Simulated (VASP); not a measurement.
# MgF2 in VASP: single point with PBE

Aim: the single point of MgF2 with PBE.

Program: VASP 6.6.1. These are calculated values, not measurements. Logs are shortened: lines on timing, memory, paths and dates and some standing lists are left out, and cuts for length are marked.

## 1. The cell of the first run

The cell holds a slab with vacuum, 24 atoms: a = 3.097 Å, b = 6.642 Å, c = 26.581 Å, α = 90.00°, β = 90.00°, γ = 90.00°.

## 2. Single point, PBE

File INCAR:

```
SYSTEM = MgF2
  ALGO = Normal
  DIPOL = 0.5 0.5 0.500
  EDIFF = 1E-6
  ENCUT = 520
  GGA = PE
  GGA_COMPAT = .False.
  IDIPOL = 3
  ISIF = 2
  ISMEAR = 0
  LASPH = .True.
  LCHARG = .True.
  LDIPOL = .True.
  LELF = .True.
  LREAL = .False.
  LVACPOTAV = .True.
  LVHAR = .True.
  LWAVE = .False.
  NBANDS = 82
  NELM = 120
  NELMDL = -8
  PREC = Accurate
  SIGMA = 0.03
```

File KPOINTS:

```
k-points
0
Gamma
  5 3 1
  0 0 0
```

File POSCAR:

```
MgF2
1.0
    3.0974738336      0.0000000000      0.0000000000
    0.0000000000      6.6423108530      0.0000000000
    0.0000000000      0.0000000000     26.5805013224
F Mg
16 8
Direct
    0.0000000000      0.0000000000      0.2618836388
    0.5000000000      0.3138750991      0.3089636288
    0.5000000000      0.6861249009      0.3089636288
    0.0000000000      0.0000000000      0.3590078034
    0.0000000000      0.5000000000      0.3911794598
    0.5000000000      0.8023710287      0.4366476727
    0.5000000000      0.1976289713      0.4366476727
    0.0000000000      0.5000000000      0.4893708880
    0.0000000000      0.0000000000      0.5106289070
    0.5000000000      0.3023713469      0.5633518663
    0.5000000000      0.6976286531      0.5633518663
    0.0000000000      0.0000000000      0.6088203955
    0.0000000000      0.5000000000      0.6409916899
    0.5000000000      0.8138748506      0.6910360691
    0.5000000000      0.1861251494      0.6910360691
    0.0000000000      0.5000000000      0.7381157814
    0.0000000000      0.5000000000      0.3179568912
    0.5000000000      0.0000000000      0.3044926821
    0.0000000000      0.0000000000      0.4336689698
    0.5000000000      0.5000000000      0.4413351799
    0.0000000000      0.5000000000      0.5663307348
    0.5000000000      0.0000000000      0.5586647471
    0.0000000000      0.0000000000      0.6820430909
    0.5000000000      0.5000000000      0.6955068585
```

Potentials or basis: VASP PAW PBE potentials, release 64 (F, Mg).

Run with:

```
$ cat potpaw_PBE.64/F/POTCAR potpaw_PBE.64/Mg/POTCAR > POTCAR
$ mpirun -np 1 vasp_std > vasp.out
```

OUTCAR:

```text
SYSTEM = MgF2
   EDIFF = 1E-6
   ENCUT = 520
   GGA = PE
   ISIF = 2
   ISMEAR = 0
   LASPH = .True.
   LREAL = .False.
   NELM = 120
   NELMDL = -8
   PREC = Accurate

 ion  position               nearest neighbor table
   1  0.000  0.000  0.262-  18 1.92  18 1.92
   2  0.500  0.314  0.309-  17 2.00  17 2.00  18 2.09
   3  0.500  0.686  0.309-  17 2.00  17 2.00  18 2.09
   4  0.000  0.000  0.359-  19 1.98  18 2.12  18 2.12
   5  0.000  0.500  0.391-  17 1.95  20 2.04  20 2.04
   6  0.500  0.802  0.437-  20 2.01  19 2.03  19 2.03
   7  0.500  0.198  0.437-  20 2.01  19 2.03  19 2.03
   8  0.000  0.500  0.489-  20 2.01  20 2.01  21 2.05
   9  0.000  0.000  0.511-  22 2.01  22 2.01  19 2.05
  10  0.500  0.302  0.563-  22 2.01  21 2.03  21 2.03
  11  0.500  0.698  0.563-  22 2.01  21 2.03  21 2.03
  12  0.000  0.000  0.609-  23 1.95  22 2.04  22 2.04
  13  0.000  0.500  0.641-  21 1.98  24 2.12  24 2.12
  14  0.500  0.814  0.691-  23 2.00  23 2.00  24 2.09
  15  0.500  0.186  0.691-  23 2.00  23 2.00  24 2.09
  16  0.000  0.500  0.738-  24 1.92  24 1.92
  17  0.000  0.500  0.318-   5 1.95   3 2.00   2 2.00   2 2.00   3 2.00  20 3.63  20 3.63
  18  0.500  0.000  0.304-   1 1.92   1 1.92   3 2.09   2 2.09   4 2.12   4 2.12
  19  0.000  0.000  0.434-   4 1.98   6 2.03   7 2.03   6 2.03   7 2.03   9 2.05
  20  0.500  0.500  0.441-   8 2.01   8 2.01   6 2.01   7 2.01   5 2.04   5 2.04  17 3.63  17 3.63

  21  0.000  0.500  0.566-  13 1.98  11 2.03  10 2.03  10 2.03  11 2.03   8 2.05
  22  0.500  0.000  0.559-   9 2.01   9 2.01  11 2.01  10 2.01  12 2.04  12 2.04  23 3.63  23 3.63

  23  0.000  0.000  0.682-  12 1.95  14 2.00  15 2.00  14 2.00  15 2.00  22 3.63  22 3.63
  24  0.500  0.500  0.696-  16 1.92  16 1.92  14 2.09  15 2.09  13 2.12  13 2.12

  LATTYP: Found a simple orthorhombic cell.
 ALAT       =     3.0974738336
 B/A-ratio  =     2.1444283987
 C/A-ratio  =     8.5813481406

  Lattice vectors:

 A1 = (   3.0974738336,   0.0000000000,   0.0000000000)
 A2 = (   0.0000000000,   6.6423108530,   0.0000000000)
 A3 = (   0.0000000000,   0.0000000000,  26.5805013224)

Analysis of symmetry for initial positions (statically):
=====================================================================
 Subroutine PRICEL returns:
 Original cell was already a primitive cell.

 Routine SETGRP: Setting up the symmetry group for a
 simple orthorhombic supercell.

 Subroutine GETGRP returns: Found  8 space group operations
 (whereof  4 operations were pure point group operations)
 out of a pool of  8 trial point group operations.

The static configuration has the point symmetry C_2v.
 The point group associated with its full space group is D_2h.

Analysis of symmetry for dynamics (positions and initial velocities):
=====================================================================
 Subroutine PRICEL returns:
 Original cell was already a primitive cell.

 Routine SETGRP: Setting up the symmetry group for a
 simple orthorhombic supercell.

 Subroutine GETGRP returns: Found  8 space group operations
 (whereof  4 operations were pure point group operations)
 out of a pool of  8 trial point group operations.

The dynamic configuration has the point symmetry C_2v.
 The point group associated with its full space group is D_2h.

 Subroutine INISYM returns: Found  8 space group operations
 (whereof  4 operations are pure point group operations),
 and found     1 'primitive' translations

----------------------------------------------------------------------------------------

                                     Primitive cell

  volume of cell :     546.8774

  direct lattice vectors                    reciprocal lattice vectors
     3.097473834  0.000000000  0.000000000     0.322843728  0.000000000  0.000000000
     0.000000000  6.642310853  0.000000000     0.000000000  0.150550015  0.000000000
     0.000000000  0.000000000 26.580501322     0.000000000  0.000000000  0.037621563

  length of vectors
     3.097473834  6.642310853 26.580501322     0.322843728  0.150550015  0.037621563

  position of ions in fractional coordinates (direct lattice)
     0.000000000  0.000000000  0.261883639
     0.500000000  0.313875099  0.308963629
     0.500000000  0.686124901  0.308963629
     0.000000000  0.000000000  0.359007803
     0.000000000  0.500000000  0.391179460
     0.500000000  0.802371029  0.436647673
[... 16 lines left out ...]
     0.000000000  0.000000000  0.682043091
     0.500000000  0.500000000  0.695506859

  ion indices of the primitive-cell ions
   primitive index   ion index
                 1           1
                 2           2
                 3           3
                 4           4
                 5           5
                 6           6
[... 16 lines left out ...]
                23          23
                24          24

----------------------------------------------------------------------------------------

 KPOINTS: k-points

Automatic generation of k-mesh.
 Grid dimensions read from file:
 generate k-points for:    5    3    1

 Generating k-lattice:

  Cartesian coordinates                     Fractional coordinates (reciprocal lattice)
     0.064568746  0.000000000  0.000000000     0.200000000  0.000000000  0.000000000
     0.000000000  0.050183338  0.000000000     0.000000000  0.333333333  0.000000000
     0.000000000  0.000000000  0.037621563     0.000000000  0.000000000  1.000000000

  Length of vectors
     0.064568746  0.050183338  0.037621563

  Shift w.r.t. Gamma in fractional coordinates (k-lattice)
     0.000000000  0.000000000  0.000000000

 Subroutine IBZKPT returns following result:
 ===========================================

 Found      6 irreducible k-points:

 Following reciprocal coordinates:
            Coordinates               Weight
  0.000000  0.000000  0.000000      1.000000
  0.200000  0.000000  0.000000      2.000000
  0.400000  0.000000  0.000000      2.000000
  0.000000  0.333333  0.000000      2.000000
  0.200000  0.333333  0.000000      4.000000
  0.400000  0.333333  0.000000      4.000000
   k-points           NKPTS =      6   k-points in BZ     NKDIM =      6   number of bands    NBANDS=     82
   number of dos      NEDOS =    301   number of ions     NIONS =     24
   total plane-waves  NPLWV = 240000
   dimension x,y,z NGX =    24 NGY =   50 NGZ =  200
   dimension x,y,z NGXF=    48 NGYF=  100 NGZF=  400
   ions per type =              16   8
   NGX,Y,Z   is equivalent  to a cutoff of  12.88, 12.51, 12.51 a.u.
   NGXF,Y,Z  is equivalent  to a cutoff of  25.76, 25.03, 25.02 a.u.
 SYSTEM =  MgF2
   PREC   = accura    normal or accurate (medium, high low for compatibility)
   ISTART =      0    job   : 0-new  1-cont  2-samecut
   ICHARG =      2    charge: 1-file 2-atom 10-const
   ISPIN  =      1    spin polarized calculation?
   LNONCOLLINEAR =      F non collinear calculations
   LSORBIT =      F    spin-orbit coupling
   LASPH  =      T    aspherical Exc in radial PAW
   ENCUT  =  520.0 eV  38.22 Ry    6.18 a.u.   5.76 12.35 49.42*2*pi/ulx,y,z
   NELM   =    120;   NELMIN=  2; NELMDL= -8     # of ELM steps
   EDIFF  = 0.1E-05   stopping-criterion for ELM
   LREAL  =      F    real-space projection
   EDIFFG = 0.1E-04   stopping-criterion for IOM
   NSW    =      0    number of steps for IOM
   IBRION =     -1    ionic relax: 0-MD 1-quasi-New 2-CG
   NFREE  =      0    steps in history (QN), initial steepest desc. (CG)
   ISIF   =      2    stress and relaxation
   ISYM   =      2    0-nonsym 1-usesym 2-fastsym
   POTIM  = 0.5000    time-step for ionic-motion
   TEBEG  =    0.0;   TEEND  =   0.0 temperature during run
   PSTRESS=    0.0 pullay stress
   NELECT =     128.0000    total number of electrons
   NUPDOWN=      -1.0000    fix difference up-down
   EMIN   =  10.00;   EMAX   =-10.00  energy-range for DOS
   EFERMI =   0.00;   METHOD = LEGACY
   ISMEAR =     0;   SIGMA  =   0.03  broadening in eV -4-tet -1-fermi 0-gaus
   EFERMI_NEDOS =   21; number of points for ismear=-14 and -15
   IALGO  =     38    algorithm
   IMIX   =      4    mixing-type and parameters
     AMIX     =   0.40;   BMIX     =  1.00
     AMIX_MAG =   1.60;   BMIX_MAG =  1.00
  volume/ion in A,a.u.               =      22.79       153.77
  Fermi-wavevector in a.u.,A,eV,Ry     =   1.008900  1.906545 13.849089  1.017879
  Thomas-Fermi vector in A             =   2.141795
   LORBIT       =      0    0 simple, 1 ext, 2 COOP (PROOUT), +10 PAW based schemes
   GGA     = PE    functional components
   LHFCALC =     F    Hartree Fock is set to
   AEXX    =    0.0000 exact exchange contribution
   IVDW    =     0    specifies the selected vdW correction
   LEPSILON=     F    determine dielectric tensor
   LRPA    =     F    only Hartree local field effects (RPA)
 non-spin polarized calculation
 Gauss-broadening in eV      SIGMA  =   0.03
  energy-cutoff  :      520.00
  volume of cell :      546.88
 maximum number of plane-waves:     14751
 NGX is ok and might be reduce to    24
   NGX = 11   NGY = 25   NGZ = 99

 number of electron     128.0000090 magnetization

 dipolmoment           0.000000      0.000000      0.000493 electrons x Angstroem

 Free energy of the ion-electron system (eV)
  ---------------------------------------------------
  ext. energy  EPLUGINS =         0.00000000
  ---------------------------------------------------
  free energy    TOTEN  =      -124.64638564 eV

  energy without entropy =     -124.64638564  energy(sigma->0) =     -124.64638564

 E-fermi :  -4.5733     XC(G=0):  -5.1825

 val. band max:       -4.7618361624   @ k =   0.4000   0.0000   0.0000
 cond. band min:       1.0707753105   @ k =   0.0000   0.0000   0.0000
 fundamental gap:      5.8326114728
 Fermi energy:        -4.5733112292

 k-point     1 :       0.0000    0.0000    0.0000
  band No.  band energies     occupation
      1     -26.2394      2.00000
      2     -26.1508      2.00000
      3     -25.9812      2.00000
      4     -25.9129      2.00000
      5     -25.7653      2.00000
      6     -25.7589      2.00000
[... 68 lines left out ...]
     75       5.3666      0.00000
     76       5.5316      0.00000
[... 393 lines left out ...]
     75       7.0996      0.00000
     76       7.3205      0.00000
 [bands above 76 left out]

------------------------ aborting loop because EDIFF is reached ----------------------------------------

  FORCE on cell =-STRESS in cart. coord.  units (eV):
  Direction    XX          YY          ZZ          XY          YZ          ZX
  --------------------------------------------------------------------------------------
  -------------------------------------------------------------------------------------
  Total       -4.1784743     -1.8411607     -1.2598079      0.0000000      0.0000000      0.0000000
  in kB      -12.2416033     -5.3940165     -3.6908374      0.0000000      0.0000000      0.0000000
  external PRESSURE =      -7.1088191 kB  Pullay stress =       0.0000000 kB

 VOLUME and BASIS-vectors are now :
 -----------------------------------------------------------------------------
  energy-cutoff  :      520.00
  volume of cell :      546.88
      direct lattice vectors                 reciprocal lattice vectors
     3.097473834  0.000000000  0.000000000     0.322843728  0.000000000  0.000000000
     0.000000000  6.642310853  0.000000000     0.000000000  0.150550015  0.000000000
     0.000000000  0.000000000 26.580501322     0.000000000  0.000000000  0.037621563

 POSITION                                       TOTAL-FORCE (eV/Angst)
 -----------------------------------------------------------------------------------
      0.00000      0.00000      6.96100         0.000000      0.000000      0.069489
      1.54874      2.08486      8.21241         0.000000     -0.074827     -0.031118
      1.54874      4.55745      8.21241         0.000000      0.074827     -0.031118
      0.00000      0.00000      9.54261         0.000000      0.000000     -0.002583
      0.00000      3.32116     10.39775         0.000000      0.000000      0.033882
      1.54874      5.32960     11.60631         0.000000      0.006843      0.007141
[... 16 lines left out ...]
      0.00000      0.00000     18.12905         0.000000      0.000000     -0.051623
      1.54874      3.32116     18.48692         0.000000      0.000000      0.036005
 -----------------------------------------------------------------------------------
    total drift:                                0.000000      0.000000      0.185247

  FREE ENERGIE OF THE ION-ELECTRON SYSTEM (eV)
  ---------------------------------------------------
  free  energy   TOTEN  =      -124.6463856399 eV

  energy  without entropy=     -124.6463856399  energy(sigma->0) =     -124.64638564

 vacuum level on the upper side and lower side of the slab         4.134         4.130
```

Run time: 8.7 min. Hardware: 1 thread of Intel Xeon (Emerald Rapids), shared host; peak memory 0.6 GiB.

Results:

```
Free energy            : -124.6464 eV
Largest force          : 0.081 eV/Å
Band gap on the k mesh : 5.83 eV (least direct gap 5.87 eV)
```

Forces in eV/Å, atoms in the order of the input:
```
F    0.000  0.000  0.069
F    0.000 -0.075 -0.031
F    0.000  0.075 -0.031
F    0.000  0.000 -0.003
F    0.000  0.000  0.034
F    0.000  0.007  0.007
F    0.000 -0.007  0.007
F    0.000  0.000 -0.016
F    0.000  0.000  0.016
F    0.000  0.007 -0.007
F    0.000 -0.007 -0.007
F    0.000  0.000 -0.034
F    0.000  0.000  0.003
F    0.000 -0.075  0.031
F    0.000  0.075  0.031
F    0.000  0.000 -0.069
Mg   0.000  0.000  0.052
Mg   0.000  0.000 -0.036
Mg   0.000  0.000  0.011
Mg   0.000  0.000 -0.017
Mg   0.000  0.000 -0.011
Mg   0.000  0.000  0.017
Mg   0.000  0.000 -0.052
Mg   0.000  0.000  0.036
```
